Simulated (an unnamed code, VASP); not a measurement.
# Two plane-wave programs on YN

```xyz
4
Lattice="4.0399 0.0000 0.0000 -2.0199 3.4986 0.0000 0.0000 0.0000 4.9298" Properties=species:S:1:pos:R:3 pbc="T T T"
Y     0.0000    2.3324    3.6974
Y     2.0199    1.1662    1.2325
N     0.0000    2.3324    1.2325
N     2.0199    1.1662    3.6974
```

Alike in both runs: task single point; functional PBE; dispersion D4; k mesh 2 × 2 × 2; no spin polarisation.

|  | VASP | unnamed code |
| --- | --- | --- |
| version | VASP 6.6.1 | unnamed code |
| potentials or method | VASP PAW PBE potentials, release 64 (Y_sv, N) | plane waves, PAW |
| plane-wave cutoff (eV) | 600 | 420 |
| occupations | gaussian, width 0.01 eV | fixed |
| valence electrons in the cell | 32 | 32 |

VASP gave:

```
gap on the k mesh at the Fermi level (eV) : 1.78
```

Q: What did the unnamed code give for the same quantities?

A: gap on the k mesh at the Fermi level (eV): 1.79.

The unnamed code's warnings: structure snapped to symmetry.

The k mesh is coarse, so the values compare programs but aren't converged.
